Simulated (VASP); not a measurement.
# RbLaSn3 (Pm-3m) in VASP: single point with PBE

Aim: the single point of RbLaSn3 with PBE.

Everything below comes from runs of VASP 6.6.1. Logs are shortened: lines on timing, memory, paths and dates and some standing lists are left out, and cuts for length are marked.

### 1 The cell of the first run

It takes space group Pm-3m (No. 221, cubic). The conventional cell has a = 6.130 Å, b = 6.130 Å, c = 6.130 Å, α = 90.00°, β = 90.00°, γ = 90.00°. Within 5.7 Å of Rb (site symmetry m-3m) lie 12 Sn at 4.33 Å and 8 La at 5.31 Å. Within 4.0 Å of La (site symmetry m-3m) lie 6 Sn at 3.06 Å. Sn (site symmetry 4/mmm) has 2 La at 3.06 Å within 4.0 Å.

The cell was generated, and may not be a known phase.

### 2 Single point, PBE

Contents of INCAR:

```
PREC = Accurate ; ENCUT = 500
EDIFF = 1E-6 ; ISMEAR = 0
SIGMA = 0.2 ; LREAL = False
LASPH = True ; NELM = 200
ALGO = Normal ; ISIF = 2
LWAVE = False ; LCHARG = False
GGA = PE ; NBANDS = 39
GGA_COMPAT = False ; LMAXMIX = 6
```

Contents of KPOINTS:

```
Automatic mesh
0
Gamma
  3 3 3
```

Contents of POSCAR:

```
RbLaSn3
1.0
    6.1297409736      0.0000000000      0.0000000000
    0.0000000000      6.1297409736      0.0000000000
    0.0000000000      0.0000000000      6.1297409736
Rb La Sn
1 1 3
Direct
    0.0000000000      0.0000000000      0.0000000000
    0.5000000000      0.5000000000      0.5000000000
    0.0000000000      0.5000000000      0.5000000000
    0.5000000000      0.0000000000      0.5000000000
    0.5000000000      0.5000000000      0.0000000000
```

Potentials or basis: VASP PAW PBE potentials, release 64 (Rb_sv, La, Sn_d).

The run is started by

```
cat potpaw_PBE.64/Rb_sv/POTCAR potpaw_PBE.64/La/POTCAR potpaw_PBE.64/Sn_d/POTCAR > POTCAR
mpirun -np 1 vasp_std > vasp.out
```

OUTCAR:

```text
PREC = Accurate
   ENCUT = 500
   EDIFF = 1E-6
   ISMEAR = 0
   LREAL = False
   LASPH = True
   NELM = 200
   ISIF = 2
   GGA = PE

 ion  position               nearest neighbor table
   1  0.000  0.000  0.000-   3 4.33   4 4.33   5 4.33   3 4.33   4 4.33   3 4.33   5 4.33   3 4.33
                             4 4.33   5 4.33   4 4.33   5 4.33
   2  0.500  0.500  0.500-   3 3.06   4 3.06   5 3.06   5 3.06   4 3.06   3 3.06
   3  0.000  0.500  0.500-   2 3.06   2 3.06   1 4.33   1 4.33   1 4.33   1 4.33
   4  0.500  0.000  0.500-   2 3.06   2 3.06   1 4.33   1 4.33   1 4.33   1 4.33
   5  0.500  0.500  0.000-   2 3.06   2 3.06   1 4.33   1 4.33   1 4.33   1 4.33

  LATTYP: Found a simple cubic cell.
 ALAT       =     6.1297409736

  Lattice vectors:

 A1 = (   6.1297409736,   0.0000000000,   0.0000000000)
 A2 = (   0.0000000000,   6.1297409736,   0.0000000000)
 A3 = (   0.0000000000,   0.0000000000,   6.1297409736)

Analysis of symmetry for initial positions (statically):
=====================================================================
 Subroutine PRICEL returns:
 Original cell was already a primitive cell.

 Routine SETGRP: Setting up the symmetry group for a
 simple cubic supercell.

 Subroutine GETGRP returns: Found 48 space group operations
 (whereof 48 operations were pure point group operations)
 out of a pool of 48 trial point group operations.

The static configuration has the point symmetry O_h .

Analysis of symmetry for dynamics (positions and initial velocities):
=====================================================================
 Subroutine PRICEL returns:
 Original cell was already a primitive cell.

 Routine SETGRP: Setting up the symmetry group for a
 simple cubic supercell.

 Subroutine GETGRP returns: Found 48 space group operations
 (whereof 48 operations were pure point group operations)
 out of a pool of 48 trial point group operations.

The dynamic configuration has the point symmetry O_h .

 Subroutine INISYM returns: Found 48 space group operations
 (whereof 48 operations are pure point group operations),
 and found     1 'primitive' translations

----------------------------------------------------------------------------------------

[... 75 lines left out ...]
   ENCUT  =  500.0 eV  36.75 Ry    6.06 a.u.  11.18 11.18 11.18*2*pi/ulx,y,z
   NELM   =    200;   NELMIN=  2; NELMDL= -5     # of ELM steps
   EDIFF  = 0.1E-05   stopping-criterion for ELM
   LREAL  =      F    real-space projection
   EDIFFG = 0.1E-04   stopping-criterion for IOM
   NSW    =      0    number of steps for IOM
   IBRION =     -1    ionic relax: 0-MD 1-quasi-New 2-CG
   NFREE  =      0    steps in history (QN), initial steepest desc. (CG)
   ISIF   =      2    stress and relaxation
   ISYM   =      2    0-nonsym 1-usesym 2-fastsym
   POTIM  = 0.5000    time-step for ionic-motion
   TEBEG  =    0.0;   TEEND  =   0.0 temperature during run
   PSTRESS=    0.0 pullay stress
   NELECT =      62.0000    total number of electrons
   NUPDOWN=      -1.0000    fix difference up-down
   EMIN   =  10.00;   EMAX   =-10.00  energy-range for DOS
   EFERMI =   0.00;   METHOD = LEGACY
   ISMEAR =     0;   SIGMA  =   0.20  broadening in eV -4-tet -1-fermi 0-gaus
   EFERMI_NEDOS =   21; number of points for ismear=-14 and -15
   IALGO  =     38    algorithm
   IMIX   =      4    mixing-type and parameters
     AMIX     =   0.40;   BMIX     =  1.00
     AMIX_MAG =   1.60;   BMIX_MAG =  1.00
  volume/ion in A,a.u.               =      46.06       310.85
  Fermi-wavevector in a.u.,A,eV,Ry     =   1.057053  1.997540 15.202609  1.117360
  Thomas-Fermi vector in A             =   2.192311
   LORBIT       =      0    0 simple, 1 ext, 2 COOP (PROOUT), +10 PAW based schemes
   GGA     = PE    functional components
   LHFCALC =     F    Hartree Fock is set to
   AEXX    =    0.0000 exact exchange contribution
   IVDW    =     0    specifies the selected vdW correction
   LEPSILON=     F    determine dielectric tensor
   LRPA    =     F    only Hartree local field effects (RPA)
 non-spin polarized calculation
 Gauss-broadening in eV      SIGMA  =   0.20
  energy-cutoff  :      500.00
  volume of cell :      230.32
 maximum number of plane-waves:      5888
 NGX is ok and might be reduce to    48

 number of electron      62.0000025 magnetization

 Free energy of the ion-electron system (eV)
  ---------------------------------------------------
  ext. energy  EPLUGINS =         0.00000000
  ---------------------------------------------------
  free energy    TOTEN  =       -16.36576350 eV

  energy without entropy =      -16.27300747  energy(sigma->0) =      -16.31938548

 E-fermi :   2.8508     XC(G=0):  -7.7990

 val. band max:        2.6090127268   @ k =   0.3333   0.3333   0.0000
 cond. band min:       2.9003237370   @ k =   0.3333   0.0000   0.0000
 fundamental gap:      0.2913110102
 Fermi energy:         2.8507589725

 k-point     1 :       0.0000    0.0000    0.0000
  band No.  band energies     occupation
      1     -29.0291      2.00000
      2     -24.5879      2.00000
      3     -18.2485      2.00000
      4     -18.2485      2.00000
      5     -18.2485      2.00000
      6     -18.2475      2.00000
[... 157 lines left out ...]
     38       5.5477      0.00000
     39       5.5477      0.00000

------------------------ aborting loop because EDIFF is reached ----------------------------------------

  FORCE on cell =-STRESS in cart. coord.  units (eV):
  Direction    XX          YY          ZZ          XY          YZ          ZX
  --------------------------------------------------------------------------------------
  -------------------------------------------------------------------------------------
  Total        0.6244777      0.6244777      0.6244777      0.0000000      0.0000000     -0.0000000
  in kB        4.3441135      4.3441135      4.3441135      0.0000000      0.0000000     -0.0000000
  external PRESSURE =       4.3441135 kB  Pullay stress =       0.0000000 kB

 VOLUME and BASIS-vectors are now :
 -----------------------------------------------------------------------------
  energy-cutoff  :      500.00
  volume of cell :      230.32
      direct lattice vectors                 reciprocal lattice vectors
     6.129740974  0.000000000  0.000000000     0.163139031  0.000000000  0.000000000
     0.000000000  6.129740974  0.000000000     0.000000000  0.163139031  0.000000000
     0.000000000  0.000000000  6.129740974     0.000000000  0.000000000  0.163139031

 POSITION                                       TOTAL-FORCE (eV/Angst)
 -----------------------------------------------------------------------------------
      0.00000      0.00000      0.00000         0.000000      0.000000      0.000000
      3.06487      3.06487      3.06487         0.000000      0.000000      0.000000
      0.00000      3.06487      3.06487         0.000000      0.000000      0.000000
      3.06487      0.00000      3.06487         0.000000      0.000000      0.000000
      3.06487      3.06487      0.00000         0.000000      0.000000      0.000000
 -----------------------------------------------------------------------------------
    total drift:                                0.000000      0.000000     -0.000000

  FREE ENERGIE OF THE ION-ELECTRON SYSTEM (eV)
  ---------------------------------------------------
  free  energy   TOTEN  =       -16.3657634959 eV

  energy  without entropy=      -16.2730074714  energy(sigma->0) =      -16.31938548
```

OSZICAR:

```text
N       E                     dE             d eps       ncg     rms          rms(c)
DAV:   1     0.640114116385E+03    0.64011E+03   -0.27963E+04   312   0.198E+03
DAV:   2     0.104242377524E+03   -0.53587E+03   -0.49812E+03   382   0.476E+02
DAV:   3    -0.713843579569E+01   -0.11138E+03   -0.10769E+03   366   0.216E+02
DAV:   4    -0.175101826789E+02   -0.10372E+02   -0.95856E+01   496   0.612E+01
DAV:   5    -0.182142953090E+02   -0.70411E+00   -0.69730E+00   545   0.154E+01    0.596E+00
DAV:   6    -0.164537706680E+02    0.17605E+01   -0.10455E+01   464   0.132E+01    0.275E+00
DAV:   7    -0.163977108396E+02    0.56060E-01   -0.73665E-01   538   0.478E+00    0.149E+00
DAV:   8    -0.163633273181E+02    0.34384E-01   -0.23541E-01   433   0.238E+00    0.363E-01
DAV:   9    -0.163652742190E+02   -0.19469E-02   -0.29414E-02   563   0.113E+00    0.250E-01
DAV:  10    -0.163658449134E+02   -0.57069E-03   -0.67314E-03   481   0.474E-01    0.702E-02
DAV:  11    -0.163657506190E+02    0.94294E-04   -0.10718E-03   513   0.182E-01    0.317E-02
DAV:  12    -0.163657642187E+02   -0.13600E-04   -0.21404E-04   536   0.800E-02    0.136E-02
DAV:  13    -0.163657630329E+02    0.11858E-05   -0.33077E-05   482   0.338E-02    0.272E-03
DAV:  14    -0.163657634959E+02   -0.46296E-06   -0.23504E-06   344   0.754E-03
   1 F= -.16365763E+02 E0= -.16319385E+02  d E =-.927560E-01
```

Wall time 30 s (1 thread of Intel Xeon 8481C, shared host); peak memory 0.33 GiB.

What came out:

```yaml
Free_energy: -16.3658 eV
Pressure: 0.4 GPa
Band_gap_on_the_k_mesh: zero (bands 31 and 32 overlap by 1.32 eV)
```

Caveat: spin-orbit coupling is left out, which moves the levels of the heavy elements.

The gap in the log of VASP goes by the Fermi energy; the results here count the filled bands.